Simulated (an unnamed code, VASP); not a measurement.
## MgO in VASP and in the unnamed code

The input INCAR:

```
ALGO     = Normal         # electronic algorithm
EDIFF    = 1E-6           # SCF threshold, eV
ENCUT    = 520            # plane-wave cutoff, eV
GGA      = CA             # functional
ISIF     = 2              # what is computed and relaxed
ISMEAR   = 0              # smearing method
LASPH    = True           # aspherical terms in the spheres
LCHARG   = False          # write CHGCAR
LREAL    = False          # projectors in reciprocal space
LWAVE    = False          # write WAVECAR
NBANDS   = 36             # bands
NELM     = 60             # most SCF steps
PREC     = Accurate       # precision mode
SIGMA    = 0.05           # smearing width, eV
```

Contents of KPOINTS:

```
k-points
0
Gamma
  9 9 2
```

POSCAR

```
MgO
1.0
    2.0806186598     -2.0806186598      0.0000000000
    2.0806186598      0.0000000000     -2.0806186598
    9.9390553928      9.9390553928      9.9390553928
Mg O
6 6
Direct
    1.0000000000      0.0000000000      0.3140064992
    0.3333333333      0.3333333333      0.1744480551
    0.6666666667      0.6666666667      0.4535649433
    1.0000000000      1.0000000000      0.7326818316
    0.3333333333      0.3333333333      0.5931233875
    0.6666666667      0.6666666667      0.0348896110
    0.6666666667      0.6666666667      0.2442272772
    0.0000000000      0.0000000000      0.1046688331
    0.3333333333      0.3333333333      0.3837857213
    0.6666666667      0.6666666667      0.6629026095
    1.0000000000      1.0000000000      0.5233441654
    0.3333333333      0.3333333333      0.8024610536
```

Input for the unnamed code:

```yaml
crystal:
  lattice:
    - [2.0806186598, -2.0806186598, 0.0]
    - [2.0806186598, 0.0, -2.0806186598]
    - [9.9390553928, 9.9390553928, 9.9390553928]
  atoms:
    - { symbol: Mg, position: [1.0, 0.0, 0.3140064992] }
    - { symbol: Mg, position: [0.3333333333, 0.3333333333, 0.1744480551] }
    - { symbol: Mg, position: [0.6666666667, 0.6666666667, 0.4535649433] }
    - { symbol: Mg, position: [1.0, 1.0, 0.7326818316] }
    - { symbol: Mg, position: [0.3333333333, 0.3333333333, 0.5931233875] }
    - { symbol: Mg, position: [0.6666666667, 0.6666666667, 0.034889611] }
    - { symbol: O, position: [0.6666666667, 0.6666666667, 0.2442272772] }
    - { symbol: O, position: [0.0, 0.0, 0.1046688331] }
    - { symbol: O, position: [0.3333333333, 0.3333333333, 0.3837857213] }
    - { symbol: O, position: [0.6666666667, 0.6666666667, 0.6629026095] }
    - { symbol: O, position: [1.0, 1.0, 0.5233441654] }
    - { symbol: O, position: [0.3333333333, 0.3333333333, 0.8024610536] }
basis:
  ecutwfc: 520.0
kpoints:
  mp_grid: { grid: [9, 9, 2] }
hamiltonian:
  xc: lda
  pseudopotentials: { kind: paw, paw: { folder: soft_1 } }
scf:
  occupations: { method: gaussian, width: 0.05 }
output:
  forces: true
  stress: true
  eigenvalues: true
  write_density: true
  write_potential: true
  elf: true
  volumetric_format: npy
```

Alike in both runs: task single point; functional LDA; k mesh 9 × 9 × 2; occupations gaussian, width 0.05 eV; no spin polarisation.

```csv
,VASP,unnamed code
version,VASP 6.6.1,unnamed code
potentials or method,"VASP PAW LDA potentials, release 64 (Mg, O), cutoff 520 eV","scalar-relativistic, plane waves, PAW"
valence electrons in the cell,48,96
```

The unnamed code gave:

* gap on the k mesh at the Fermi level (eV): none
* pressure (GPa): -0.4
* traceless stress, the component that is largest in VASP (GPa): -0.77
* rms of the force components (eV/Å): 0.422

Question: What did VASP give for the same quantities?

Answer: gap on the k mesh at the Fermi level (eV): none; pressure (GPa): -1.8; traceless stress, the component that is largest in VASP (GPa): -0.76; rms of the force components (eV/Å): 0.418.

LDA's correlation is that of Perdew and Zunger in VASP and of Perdew and Wang (1992) in the unnamed code. Atom by atom the forces differ by 0.010 eV/Å (rms over components). A gap of «none» marks a metal or a gap that the smearing closes. VASP's potentials hold 48 valence electrons a cell and the unnamed code's 96, so a difference there can come from the potentials and not from the codes.

Time and hardware:

- unnamed code: 37 s of wall time on 2 threads of an Arm Neoverse N1, started by `dft run input.yaml --threads 2 --pin off --max-ram 4096MiB --backend cpu --events-out ev --progress --plain --runs-dir out`.

Each time is that of a single run on a shared host, so it is rough. A run may also have computed things that aren't shown. The unnamed code was a development build. These times show the scale of the cost.
